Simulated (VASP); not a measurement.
K2Rb, 3 atoms in the cell. Symmetry: R-3m, No. 166, trigonal system. The conventional cell has a = 4.513 Å, b = 4.513 Å, c = 22.830 Å, α = 90.00°, β = 90.00°, γ = 120.00°. Within 4.2 Å of Rb (site symmetry -3m) lie 6 K at 3.23 Å. K (site symmetry 3m) has 3 Rb at 3.23 Å within 4.2 Å. 

```yaml
Program: VASP 6.6.1
Task: single point
Functional: PBEsol
Potentials_or_basis: VASP PAW PBE potentials, release 64 (Rb_sv, K_sv)
Cutoff: 500 eV
k_mesh: 9 × 9 × 9
Occupations: fermi-dirac, width 0.1 eV
Spin: no spin polarisation
Dipole_correction: no
Further_INCAR_settings: ALGO = Normal; EDIFF = 1e-06; NBANDS = 20
```

Potentials or basis: VASP PAW PBE potentials, release 64 (Rb_sv, K_sv).

The run is started by

```sh
$ cat potpaw_PBE.64/Rb_sv/POTCAR potpaw_PBE.64/K_sv/POTCAR > POTCAR
$ mpirun -np 1 vasp_std > vasp.out
```

Hardware: 1 thread of Intel Xeon 8481C (shared host).

Q: Estimate the wall time of this run.

A: Run time: 3 min on 1 thread of Intel Xeon 8481C, on a shared host, peak memory 0.38 GiB. Counts: scf iterations 13, k points 85.
